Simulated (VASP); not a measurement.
Hf8O17 (a cell with a defect), 25 atoms in the cell. The cell holds a defect, 25 atoms: a = 7.192 Å, b = 7.352 Å, c = 7.330 Å, α = 58.66°, β = 60.82°, γ = 60.52°. 

- Program: VASP 6.6.1
- Task: single point
- Functional: PBE
- Potentials or basis: VASP PAW PBE potentials, release 64 (Hf_pv, O)
- Cutoff: 520 eV
- k mesh: 1 × 1 × 1, shifted
- Occupations: fermi-dirac, width 0.01 eV
- Spin: no spin polarisation
- Dipole correction: no
- Charge: -2
- Further INCAR settings: ALGO = Normal; EDIFF = 1e-06; NBANDS = 109; NELECT = 184.0

Potentials or basis: VASP PAW PBE potentials, release 64 (Hf_pv, O).

Run with:

```bash
$ cat potpaw_PBE.64/Hf_pv/POTCAR potpaw_PBE.64/O/POTCAR > POTCAR
$ mpirun -np 1 vasp_std > vasp.out
```

Hardware: 1 thread of Intel Xeon 8481C (shared host).

Task: Estimate the wall time of this run.

Result: Run time: 3.2 min on 1 thread of Intel Xeon 8481C, with other jobs on the host, peak memory 0.44 GiB. Counts: scf iterations 16, k points 4.
